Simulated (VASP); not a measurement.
# Be12CO in VASP: single point with PBE+D3(BJ)

Aim: the single point of Be12CO with PBE+D3(BJ).

Everything below comes from runs of VASP 6.6.1. Logs are shortened: lines on timing, memory, paths and dates and some standing lists are left out, and cuts for length are marked.

### 1 The cell of the first run

The cell holds a slab with vacuum, 14 atoms: a = 4.580 Å, b = 4.580 Å, c = 14.588 Å, α = 90.00°, β = 90.00°, γ = 60.00°.

### 2 Single point, PBE+D3(BJ)

Contents of INCAR:

```
SYSTEM = Be12CO
PREC     = Accurate       ! precision mode
ENCUT    = 520            ! plane-wave cutoff, eV
EDIFF    = 1E-6           ! SCF threshold, eV
ISMEAR   = -1             ! smearing method
SIGMA    = 0.1            ! smearing width, eV
LREAL    = .False.        ! projectors in reciprocal space
LASPH    = .True.         ! aspherical terms in the spheres
NELM     = 120            ! most SCF steps
ALGO     = Normal         ! electronic algorithm
ISIF     = 2              ! what is computed and relaxed
LWAVE    = .False.        ! write WAVECAR
LCHARG   = .True.         ! write CHGCAR
GGA      = PE             ! functional
IVDW     = 12             ! dispersion correction
LELF     = .True.         ! ELF
LVHAR    = .True.       
NBANDS   = 30             ! bands
GGA_COMPAT= .False.      
NELMDL   = -8
```

Contents of KPOINTS:

```
regular mesh
0
Gamma
  6 6 1
  0 0 0
```

Contents of POSCAR:

```
Be12CO
1.0
    4.5800000000      0.0000000000      0.0000000000
    2.2900000000      3.9663960000      0.0000000000
    0.0000000000      0.0000000000     14.5884300000
Be C O
12 1 1
Direct
    0.0000000000      0.0000000000      0.0685474722
    0.5000000000      0.0000000000      0.0685474722
    0.0000000000      0.5000000000      0.0685474722
    0.5000000000      0.5000000000      0.0685474722
   -0.1666969401      0.3333550155      0.1898093215
    0.3307378059      0.3384946939      0.1908737952
   -0.1615388220      0.8307745873      0.1908732468
    0.3307400080      0.8307728225      0.1908723557
    0.0007805292     -0.0015981763      0.3134858926
    0.4999664268      0.0000204216      0.3081590685
    0.0007730412      0.5008229133      0.3134878805
    0.4983430338      0.5008292162      0.3134906224
    0.1665496534      0.6667788592      0.4062311709
    0.1665637484      0.6667917172      0.4873624509
```

Potentials or basis: VASP PAW PBE potentials, release 64 (Be, C, O).

The run is started by

```sh
$ cat potpaw_PBE.64/Be/POTCAR potpaw_PBE.64/C/POTCAR potpaw_PBE.64/O/POTCAR > POTCAR
$ mpirun -np 1 vasp_std > vasp.out
```

OUTCAR:

```text
SYSTEM = Be12CO
   PREC = Accurate
   ENCUT = 520
   EDIFF = 1E-6
   ISMEAR = -1
   LREAL = .False.
   LASPH = .True.
   NELM = 120
   ISIF = 2
   GGA = PE
   IVDW = 12
   NELMDL = -8
 IVDW          = 12

 ion  position               nearest neighbor table
   1  0.000  0.000  0.069-   5 2.21   8 2.21   7 2.21   3 2.29   3 2.29   4 2.29   4 2.29   2 2.29
                             2 2.29
   2  0.500  0.000  0.069-   7 2.23   8 2.23   6 2.23   4 2.29   3 2.29   4 2.29   3 2.29   1 2.29
                             1 2.29
   3  0.000  0.500  0.069-   5 2.21   6 2.21   7 2.21   1 2.29   1 2.29   2 2.29   2 2.29   4 2.29
                             4 2.29
   4  0.500  0.500  0.069-   5 2.21   8 2.21   6 2.21   2 2.29   1 2.29   2 2.29   1 2.29   3 2.29
                             3 2.29
   5  0.833  0.333  0.190-   4 2.21   3 2.21   1 2.21  11 2.24   9 2.24  12 2.24   8 2.29   6 2.29
                             7 2.29   7 2.29   6 2.29   8 2.29
   6  0.331  0.338  0.191-  10 2.17   3 2.21   4 2.21  12 2.22  11 2.22   2 2.23   7 2.25   8 2.25
                             5 2.29   5 2.29   8 2.33   7 2.33
   7  0.838  0.831  0.191-  10 2.17   1 2.21   3 2.21   9 2.22  11 2.22   2 2.23   8 2.25   6 2.25
                             5 2.29   5 2.29   6 2.33   8 2.33
   8  0.331  0.831  0.191-  10 2.17   1 2.21   4 2.21   9 2.22  12 2.22   2 2.23   7 2.25   6 2.25
                             5 2.29   5 2.29   6 2.33   7 2.33
   9  0.001  0.998  0.313-  13 1.89   7 2.22   8 2.22   5 2.24  12 2.28  11 2.28  10 2.29  10 2.29
                            11 2.30  12 2.30
  10  0.500  0.000  0.308-   6 2.17   8 2.17   7 2.17   9 2.29  12 2.29  11 2.29  11 2.29  12 2.29
                             9 2.29
  11  0.001  0.501  0.313-  13 1.89   7 2.22   6 2.22   5 2.24  12 2.28   9 2.28  10 2.29  10 2.29
                             9 2.30  12 2.30
  12  0.498  0.501  0.313-  13 1.89   6 2.22   8 2.22   5 2.24   9 2.28  11 2.28  10 2.29  10 2.29
                            11 2.30   9 2.30
  13  0.167  0.667  0.406-  14 1.18   9 1.89  11 1.89  12 1.89
  14  0.167  0.667  0.487-  13 1.18

  LATTYP: Found a hexagonal cell.
 ALAT       =     4.5799996975
 C/A-ratio  =     3.1852469353

  Lattice vectors:

 A1 = (  -2.2900000000,  -3.9663960000,   0.0000000000)
 A2 = (   4.5800000000,   0.0000000000,   0.0000000000)
 A3 = (   0.0000000000,   0.0000000000,  14.5884300000)

Analysis of symmetry for initial positions (statically):
=====================================================================
 Subroutine PRICEL returns:
 Original cell was already a primitive cell.

 Routine SETGRP: Setting up the symmetry group for a
 hexagonal supercell.

[... 153 lines left out ...]
   EFERMI_NEDOS =   21; number of points for ismear=-14 and -15
   IALGO  =     38    algorithm
   IMIX   =      4    mixing-type and parameters
     AMIX     =   0.40;   BMIX     =  1.00
     AMIX_MAG =   1.60;   BMIX_MAG =  1.00
  volume/ion in A,a.u.               =      18.93       127.74
  Fermi-wavevector in a.u.,A,eV,Ry     =   0.825679  1.560307  9.275709  0.681745
  Thomas-Fermi vector in A             =   1.937579
   LORBIT       =      0    0 simple, 1 ext, 2 COOP (PROOUT), +10 PAW based schemes
   GGA     = PE    functional components
   LHFCALC =     F    Hartree Fock is set to
   AEXX    =    0.0000 exact exchange contribution
   IVDW    =    12    specifies the selected vdW correction
   LEPSILON=     F    determine dielectric tensor
   LRPA    =     F    only Hartree local field effects (RPA)
 non-spin polarized calculation
  energy-cutoff  :      520.00
  volume of cell :      265.01
 maximum number of plane-waves:      7165
 NGX is ok and might be reduce to    36

 number of electron      34.0000002 magnetization

 Free energy of the ion-electron system (eV)
  ---------------------------------------------------
  ext. energy  EPLUGINS =         0.00000000
  ---------------------------------------------------
  free energy    TOTEN  =       -56.67304303 eV

  energy without entropy =      -56.62081175  energy(sigma->0) =      -56.64692739

 E-fermi :  -0.2679     XC(G=0):  -5.8758

 val. band max:       -0.4770868936   @ k =  -0.3333   0.3333   0.0000
 cond. band min:      -0.1050616287   @ k =   0.0000   0.5000   0.0000
 fundamental gap:      0.3720252649
 Fermi energy:        -0.2678504305

 k-point     1 :       0.0000    0.0000    0.0000
  band No.  band energies     occupation
      1     -23.6586      2.00000
      2     -11.4157      2.00000
      3      -9.8469      2.00000
      4      -8.0167      2.00000
      5      -6.9013      2.00000
      6      -6.8597      2.00000
[... 629 lines left out ...]
     28       6.5314      0.00000
     29       7.2591      0.00000
 [bands above 29 left out]

------------------------ aborting loop because EDIFF is reached ----------------------------------------

 Edisp (eV)   -2.94402

 E8    (eV) :    -1.0574

  FORCE on cell =-STRESS in cart. coord.  units (eV):
  Direction    XX          YY          ZZ          XY          YZ          ZX
  --------------------------------------------------------------------------------------
  -------------------------------------------------------------------------------------
  Total     -10.42608   -10.42602     0.78008    -0.00012    -0.00256     0.00212
  in kB     -63.03204   -63.03169     4.71608    -0.00072    -0.01550     0.01284
  external pressure =      -40.45 kB  Pullay stress =        0.00 kB

 VOLUME and BASIS-vectors are now :
 -----------------------------------------------------------------------------
  energy-cutoff  :      520.00
  volume of cell :      265.01
      direct lattice vectors                 reciprocal lattice vectors
     4.580000000  0.000000000  0.000000000     0.218340611 -0.126059022  0.000000000
     2.290000000  3.966396000  0.000000000     0.000000000  0.252118044  0.000000000
     0.000000000  0.000000000 14.588430000     0.000000000  0.000000000  0.068547472

 POSITION                                       TOTAL-FORCE (eV/Angst)
 -----------------------------------------------------------------------------------
      0.00000      0.00000      1.00000        -0.000173     -0.112575     -0.001416
      2.29000      0.00000      1.00000        -0.000114      0.000125     -0.025092
      1.14500      1.98320      1.00000         0.097475      0.056510     -0.001394
      3.43500      1.98320      1.00000        -0.097815      0.056484     -0.001449
      4.57991      1.32222      2.76902         0.000142     -0.000195      0.005437
      2.28993      1.34260      2.78455         0.000032     -0.001454     -0.000781
      5.74263      3.29518      2.78454        -0.001342      0.000656     -0.000753
      3.41726      3.29517      2.78453         0.001285      0.000696     -0.000679
      2.28992      3.96006      4.57327        -0.000106      0.006704      0.002378
      2.28989      0.00008      4.49556         0.000111     -0.000090      0.006924
      1.15043      1.98646      4.57330        -0.005161     -0.003046      0.002838
      3.42931      1.98649      4.57334         0.005504     -0.003161      0.002568
      2.28972      2.64471      5.92628         0.000241     -0.000389     -0.660887
      2.28982      2.64476      7.10985        -0.000081     -0.000266      0.672305
 -----------------------------------------------------------------------------------
    total drift:                                0.000003     -0.000009      0.002025

  FREE ENERGIE OF THE ION-ELECTRON SYSTEM (eV)
  ---------------------------------------------------
  free  energy   TOTEN  =       -59.6170623924 eV

  energy  without entropy=      -59.5648311093  energy(sigma->0) =      -59.59094675
```

stdout:

```text
POSCAR found type information on POSCAR BeC O
 POSCAR found :  3 types and      14 ions
 scaLAPACK will be used
 LDA part: xc-table for (Slater+PW92), standard interpolation
 POSCAR, INCAR and KPOINTS ok, starting setup
 FFT: planning ... GRIDC
 FFT: planning ... GRID_SOFT
 FFT: planning ... GRID
 WAVECAR not read
 entering main loop
```

It took 3.9 min on 1 thread of Intel Xeon (Emerald Rapids), shared host; peak memory 0.43 GiB.

Results:

```
Free energy                : -59.6171 eV
Largest force              : 0.672 eV/Å
Band gap on the k mesh     : 0.37 eV (least direct gap 0.39 eV)
Dispersion energy per atom : -0.210 eV
```

Forces on the atoms (eV/Å):
```
Be   0.000 -0.113 -0.001
Be   0.000  0.000 -0.025
Be   0.097  0.057 -0.001
Be  -0.098  0.056 -0.001
Be   0.000  0.000  0.005
Be   0.000 -0.001 -0.001
Be  -0.001  0.001 -0.001
Be   0.001  0.001 -0.001
Be   0.000  0.007  0.002
Be   0.000  0.000  0.007
Be  -0.005 -0.003  0.003
Be   0.006 -0.003  0.003
C    0.000  0.000 -0.661
O    0.000  0.000  0.672
```

Caveat: there is no dipole correction, which matters where the two faces differ.
